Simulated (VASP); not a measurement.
# Al in VASP: further runs

The runs below take Al through single point, with PBE-based screened hybrid with 25 % exact exchange, r2SCAN.

Everything below comes from runs of VASP 6.6.1. Logs are shortened: lines on timing, memory, paths and dates and some standing lists are left out, and cuts for length are marked.

**1. The cell of the first run**

The typed cell holds 1 atom: a = 2.865 Å, b = 2.833 Å, c = 2.865 Å, α = 60.37°, β = 59.25°, γ = 60.37°.

**2. Single point, PBE-based screened hybrid with 25 % exact exchange**

POSCAR

```
Al
1.0
   -0.0000568529      2.0482867397      2.0029159750
    2.0029210062      0.0001590060      2.0029282449
    2.0027729966      2.0487486132      0.0000779169
Al
1
Direct
    0.0000000000      0.0000000000      0.0000000000
```

INCAR.step1

```
PREC = Accurate
ENCUT = 520
EDIFF = 1E-5
ISMEAR = -1
SIGMA = 0.05
LREAL = False
LASPH = True
NELM = 60
ALGO = Normal
ISIF = 2
LWAVE = True
LCHARG = False
NBANDS = 8
GGA = PE
```

INCAR.step2

```
PREC = Accurate
ENCUT = 520
EDIFF = 1E-7
ISMEAR = -1
SIGMA = 0.05
LREAL = False
LASPH = True
NELM = 60
ALGO = Normal
ISIF = 2
LWAVE = False
LCHARG = False
GGA = PE
LHFCALC = True
AEXX = 0.25
HFSCREEN = 0.3
PRECFOCK = Normal
NBANDS = 8
ISTART = 1
```

KPOINTS

```
Automatic mesh
0
Gamma
  6 6 6
```

Potentials or basis: VASP PAW PBE potentials, release 64 (Al).

Command:

```sh
$ cat potpaw_PBE.64/Al/POTCAR > POTCAR
$ cp INCAR.step1 INCAR
$ mpirun -np 1 vasp_std > vasp.out
$ cp INCAR.step2 INCAR
$ mpirun -np 1 vasp_std > vasp.out
```

OUTCAR:

```text
PREC = Accurate
   ENCUT = 520
   EDIFF = 1E-7
   ISMEAR = -1
   LREAL = False
   LASPH = True
   NELM = 60
   ISIF = 2
   GGA = PE
   LHFCALC = True
   AEXX = 0.25
   HFSCREEN = 0.3
   PRECFOCK = Normal
   ISTART = 1

 ion  position               nearest neighbor table
   1  0.000  0.000  0.000-

  LATTYP: Found a triclinic cell.
 ALAT       =     2.8649832176
 B/A-ratio  =     1.3981814242
 C/A-ratio  =     1.0000208160
 COS(alpha) =     0.0000109628
 COS(beta)  =     0.5112621110
 COS(gamma) =     0.6991333151

  Lattice vectors:

 A1 = (   0.0001480096,  -2.0485896072,   2.0028503280)
 A2 = (   0.0000911567,  -0.0003028675,   4.0057663030)
 A3 = (  -2.0027729966,  -2.0487486132,  -0.0000779169)

Analysis of symmetry for initial positions (statically):
=====================================================================
 Subroutine PRICEL returns:
 Original cell was already a primitive cell.

 Routine SETGRP: Setting up the symmetry group for a
 triclinic supercell.

 Subroutine GETGRP returns: Found  2 space group operations
 (whereof  2 operations were pure point group operations)
 out of a pool of  2 trial point group operations.

The static configuration has the point symmetry S_2 .

Analysis of symmetry for dynamics (positions and initial velocities):
=====================================================================
 Subroutine PRICEL returns:
 Original cell was already a primitive cell.

 Routine SETGRP: Setting up the symmetry group for a
 triclinic supercell.

 Subroutine GETGRP returns: Found  2 space group operations
 (whereof  2 operations were pure point group operations)
 out of a pool of  2 trial point group operations.

The dynamic configuration has the point symmetry S_2 .

 Subroutine INISYM returns: Found  2 space group operations
 (whereof  2 operations are pure point group operations),
 and found     1 'primitive' translations

----------------------------------------------------------------------------------------

                                     Primitive cell

  volume of cell :      16.4347

  direct lattice vectors                    reciprocal lattice vectors
    -0.000056853  2.048286740  2.002915975    -0.249684539  0.244071916  0.249664261
     2.002921006  0.000159006  2.002928245     0.249673299 -0.244079917  0.249615989
     2.002772997  2.048748613  0.000077917     0.249608872  0.244104883 -0.249627349

  length of vectors
     2.864812555  2.832563174  2.865042855     0.429238526  0.429208462  0.429191794

  position of ions in fractional coordinates (direct lattice)
     0.000000000  0.000000000  0.000000000

  ion indices of the primitive-cell ions
   primitive index   ion index
                 1           1

----------------------------------------------------------------------------------------

 KPOINTS: Automatic mesh

Automatic generation of k-mesh.
 Grid dimensions read from file:
 generate k-points for:    6    6    6

 Generating k-lattice:

  Cartesian coordinates                     Fractional coordinates (reciprocal lattice)
    -0.041614090  0.040678653  0.041610710     0.166666667  0.000000000  0.000000000
     0.041612217 -0.040679986  0.041602665     0.000000000  0.166666667  0.000000000
     0.041601479  0.040684147 -0.041604558     0.000000000  0.000000000  0.166666667

  Length of vectors
     0.071539754  0.071534744  0.071531966

  Shift w.r.t. Gamma in fractional coordinates (k-lattice)
     0.000000000  0.000000000  0.000000000

 Subroutine IBZKPT returns following result:
 ===========================================

 Found    112 irreducible k-points:

 Following reciprocal coordinates:
            Coordinates               Weight
  0.000000  0.000000  0.000000      1.000000
  0.166667 -0.000000 -0.000000      2.000000
  0.333333 -0.000000 -0.000000      2.000000
  0.500000 -0.000000  0.000000      1.000000
 -0.000000  0.166667 -0.000000      2.000000
  0.166667  0.166667  0.166667      2.000000
[... 16 lines left out ...]
  0.500000  0.333333  0.000000      2.000000
 -0.166667  0.333333  0.333333      2.000000
 [... further k-points ...]
   k-points           NKPTS =    112   k-points in BZ     NKDIM =    216   number of bands    NBANDS=      8
   number of dos      NEDOS =    301   number of ions     NIONS =      1
   total plane-waves  NPLWV =  13824
   dimension x,y,z NGX =    24 NGY =   24 NGZ =   24
   dimension x,y,z NGXF=    48 NGYF=   48 NGZF=   48
   ions per type =               1
   NGX,Y,Z   is equivalent  to a cutoff of  13.93, 14.09, 13.93 a.u.
   NGXF,Y,Z  is equivalent  to a cutoff of  27.85, 28.17, 27.85 a.u.
 SYSTEM =  unknown system
   PREC   = accura    normal or accurate (medium, high low for compatibility)
   ISTART =      1    job   : 0-new  1-cont  2-samecut
   ICHARG =      0    charge: 1-file 2-atom 10-const
   ISPIN  =      1    spin polarized calculation?
   LNONCOLLINEAR =      F non collinear calculations
   LSORBIT =      F    spin-orbit coupling
   LASPH  =      T    aspherical Exc in radial PAW
   ENCUT  =  520.0 eV  38.22 Ry    6.18 a.u.   5.33  5.27  5.33*2*pi/ulx,y,z
   NELM   =     60;   NELMIN=  2; NELMDL=  0     # of ELM steps
   EDIFF  = 0.1E-06   stopping-criterion for ELM
   LREAL  =      F    real-space projection
   EDIFFG = 0.1E-05   stopping-criterion for IOM
   NSW    =      0    number of steps for IOM
   IBRION =     -1    ionic relax: 0-MD 1-quasi-New 2-CG
   NFREE  =      0    steps in history (QN), initial steepest desc. (CG)
   ISIF   =      2    stress and relaxation
   ISYM   =      3    0-nonsym 1-usesym 2-fastsym
   POTIM  = 0.5000    time-step for ionic-motion
   TEBEG  =    0.0;   TEEND  =   0.0 temperature during run
   PSTRESS=    0.0 pullay stress
   NELECT =       3.0000    total number of electrons
   NUPDOWN=      -1.0000    fix difference up-down
   EMIN   =  10.00;   EMAX   =-10.00  energy-range for DOS
   EFERMI =   0.00;   METHOD = LEGACY
   ISMEAR =    -1;   SIGMA  =   0.05  broadening in eV -4-tet -1-fermi 0-gaus
   EFERMI_NEDOS =   21; number of points for ismear=-14 and -15
   IALGO  =     38    algorithm
   IMIX   =      1    mixing-type and parameters
     AMIX     =   0.40;   BMIX     =  1.00
     AMIX_MAG =   1.60;   BMIX_MAG =  1.00
  volume/ion in A,a.u.               =      16.43       110.91
  Fermi-wavevector in a.u.,A,eV,Ry     =   0.928669  1.754931 11.734028  0.862427
  Thomas-Fermi vector in A             =   2.054870
   LORBIT       =      0    0 simple, 1 ext, 2 COOP (PROOUT), +10 PAW based schemes
   GGA     = PE    functional components
   LHFCALC =     T    Hartree Fock is set to
   PRECFOCK=normal    Normal, Fast or Accurate (Low or Medium for compatibility)
   ENCUT4O =  -1.0   cutoff for four orbital integrals eV
   NKREDX  =     1    reduce k-point grid by
   NKREDY  =     1    reduce k-point grid by
   NKREDZ  =     1    reduce k-point grid by
   AEXX    =    0.2500 exact exchange contribution
   HFSCREEN=    0.3000 screening length (either q_TF or 0.3 A-1)
   HFSCREENC=   0.3000 screening length for correlation (either q_TF or 0.3 A-1)
   ENCUTFOCK=  -1.0 apply spherical cutoff to Coloumb kernel
   IVDW    =     0    specifies the selected vdW correction
   LEPSILON=     F    determine dielectric tensor
   LRPA    =     F    only Hartree local field effects (RPA)
 non-spin polarized calculation
  energy-cutoff  :      520.00
  volume of cell :       16.43
 maximum number of plane-waves:       452
 NGX is ok and might be reduce to    24

 number of electron       3.0000000 magnetization

 Free energy of the ion-electron system (eV)
  ---------------------------------------------------
  ext. energy  EPLUGINS =         0.00000000
  ---------------------------------------------------
  free energy    TOTEN  =        -4.09183290 eV

  energy without entropy =       -4.09013086  energy(sigma->0) =       -4.09098188

 E-fermi :   8.4995     XC(G=0):  -8.5805

 val. band max:        8.2125772234   @ k =  -0.3333   0.0000   0.3333
 cond. band min:       8.6058791827   @ k =   0.0000   0.0000   0.3333
 fundamental gap:      0.3933019593
 Fermi energy:         8.4994871481

 k-point     1 :       0.0000    0.0000    0.0000
  band No.  band energies     occupation
      1      -4.4784      2.00000
      2      21.4470      0.00000
      3      21.6882      0.00000
      4      21.6897      0.00000
      5      23.1278      0.00000
      6      23.1294      0.00000
      7      23.1948      0.00000
      8      25.3510      0.00000

 k-point     2 :       0.1667   -0.0000   -0.0000
  band No.  band energies     occupation
      1      -3.6320      2.00000
      2      15.2774      0.00000
      3      20.1452      0.00000
      4      20.3919      0.00000
      5      23.5533      0.00000
      6      24.8576      0.00000
      7      25.3644      0.00000
      8      26.2921      0.00000

 k-point     3 :       0.3333   -0.0000   -0.0000
  band No.  band energies     occupation
      1      -1.1080      2.00000
      2       8.6086      0.20253
      3      19.4448      0.00000
      4      19.8558      0.00000
      5      21.9701      0.00000
      6      22.7199      0.00000
      7      23.2763      0.00000
      8      26.4019      0.00000

 k-point     4 :       0.5000   -0.0000    0.0000
  band No.  band energies     occupation
      1       2.8966      2.00000
      2       3.1715      2.00000
      3      20.0151      0.00000
      4      20.0824      0.00000
      5      20.6304      0.00000
      6      20.6312      0.00000
      7      23.9908      0.00000
      8      24.3968      0.00000

 k-point     5 :      -0.0000    0.1667   -0.0000
  band No.  band energies     occupation
      1      -3.6322      2.00000
      2      15.2749      0.00000
      3      20.1463      0.00000
      4      20.3937      0.00000
      5      23.5544      0.00000
      6      24.8577      0.00000
      7      25.3651      0.00000
      8      26.2928      0.00000

 k-point     6 :       0.1667    0.1667    0.1667
  band No.  band energies     occupation
      1      -3.6322      2.00000
      2      15.2738      0.00000
      3      20.1475      0.00000
      4      20.3939      0.00000
      5      23.5548      0.00000
      6      24.8581      0.00000
      7      25.3648      0.00000
      8      26.2937      0.00000

 k-point     7 :       0.1667    0.1667   -0.0000
  band No.  band energies     occupation
      1      -3.3339      2.00000
      2      17.6346      0.00000
      3      17.8153      0.00000
      4      17.9059      0.00000
      5      21.1570      0.00000
      6      21.7382      0.00000
      7      28.3755      0.00000
      8      28.4093      0.00000
[... 133 lines left out ...]
 k-point    20 :       0.1667    0.3333    0.3333
  band No.  band energies     occupation
      1      -1.3550      2.00000
      2      11.2969      0.00000
      3      16.5610      0.00000
      4      17.6854      0.00000
      5      18.3740      0.00000
      6      23.4025      0.00000
      7      27.1108      0.00000
      8      29.0863      0.00000

 k-point    21 :       0.3333    0.3333   -0.0000
  band No.  band energies     occupation
      1       0.0656      2.00000
      2      13.0911      0.00000
      3      14.7673      0.00000
      4      14.8723      0.00000
      5      15.0457      0.00000
      6      18.6646      0.00000
      7      32.1156      0.00000
      8      33.3235      0.00000

 k-point    22 :       0.0000    0.3333    0.3333
  band No.  band energies     occupation
      1       0.0656      2.00000
      2      13.0913      0.00000
      3      14.7672      0.00000
      4      14.8722      0.00000
      5      15.0456      0.00000
      6      18.6646      0.00000
      7      32.1156      0.00000
      8      33.3235      0.00000

 k-point    23 :       0.5000    0.3333    0.0000
  band No.  band energies     occupation
      1       3.0866      2.00000
      2       9.1592      0.00000
      3       9.8887      0.00000
      4      14.7045      0.00000
      5      16.3387      0.00000
      6      21.7298      0.00000
      7      30.6913      0.00000
      8      33.3194      0.00000

 k-point    24 :      -0.1667    0.3333    0.3333
  band No.  band energies     occupation
      1       3.0867      2.00000
      2       9.1589      0.00000
      3       9.8884      0.00000
      4      14.7053      0.00000
      5      16.3392      0.00000
      6      21.7287      0.00000
      7      30.6909      0.00000
      8      33.3196      0.00000

 [... further k-points ...]

------------------------ aborting loop because EDIFF is reached ----------------------------------------

  FORCE on cell =-STRESS in cart. coord.  units (eV):
  Direction    XX          YY          ZZ          XY          YZ          ZX
  --------------------------------------------------------------------------------------
  -------------------------------------------------------------------------------------
  Total        0.0053456      0.0062723      0.0052484     -0.0006467      0.0003716     -0.0002149
  in kB        0.5211311      0.6114687      0.5116521     -0.0630472      0.0362288     -0.0209501
  external PRESSURE =       0.5480840 kB  Pullay stress =       0.0000000 kB

 VOLUME and BASIS-vectors are now :
 -----------------------------------------------------------------------------
  energy-cutoff  :      520.00
  volume of cell :       16.43
      direct lattice vectors                 reciprocal lattice vectors
    -0.000056853  2.048286740  2.002915975    -0.249684539  0.244071916  0.249664261
     2.002921006  0.000159006  2.002928245     0.249673299 -0.244079917  0.249615989
     2.002772997  2.048748613  0.000077917     0.249608872  0.244104883 -0.249627349

 POSITION                                       TOTAL-FORCE (eV/Angst)
 -----------------------------------------------------------------------------------
      0.00000      0.00000      0.00000        -0.000000     -0.000000     -0.000000
 -----------------------------------------------------------------------------------
    total drift:                               -0.000000      0.000000     -0.000000

  FREE ENERGIE OF THE ION-ELECTRON SYSTEM (eV)
  ---------------------------------------------------
  free  energy   TOTEN  =        -4.0918328963 eV

  energy  without entropy=       -4.0901308604  energy(sigma->0) =       -4.09098188
```

Wall time 4.8 min (1 thread of Intel Xeon Platinum 8488C (Sapphire Rapids), shared host); peak memory 0.24 GiB.

Results:

```
Free energy            : -4.0918 eV
Pressure               : 0.1 GPa
Band gap on the k mesh : zero (an odd number of electrons rules out a gap without spin polarisation)
```

Levels at points of the mesh, in eV from the Fermi level:
| k point | band 1 | band 2 | band 3 | band 4 | band 5 |
| --- | --- | --- | --- | --- | --- |
| (0.00, 0.00, 0.00) | -12.98 | 12.95 | 13.19 | 13.19 | 14.63 |
| (0.50, 0.00, 0.00) | -5.60 | -5.33 | 11.52 | 11.58 | 12.13 |
| (0.00, 0.50, 0.00) | -5.60 | -5.33 | 11.52 | 11.58 | 12.13 |
| (0.50, 0.50, 0.50) | -5.60 | -5.33 | 11.52 | 11.58 | 12.13 |
| (0.50, 0.50, 0.00) | -3.64 | -1.98 | 5.20 | 5.45 | 5.62 |
| (0.00, 0.50, 0.50) | -3.64 | -1.98 | 5.20 | 5.45 | 5.62 |
| (0.00, 0.00, 0.50) | -5.60 | -5.33 | 11.52 | 11.59 | 12.13 |
| (0.50, 0.00, 0.50) | -3.97 | -2.52 | 5.47 | 5.96 | 5.97 |

Caveat: the k points lie up to 0.45 Å⁻¹ apart, too coarse for converged energies and pressures of a metal; the PAW data sets were made with another functional, which shifts forces and pressure a little.

(Part 1 of 2 ends here.)

The gap in the log of VASP goes by the Fermi energy; the results here count the filled bands.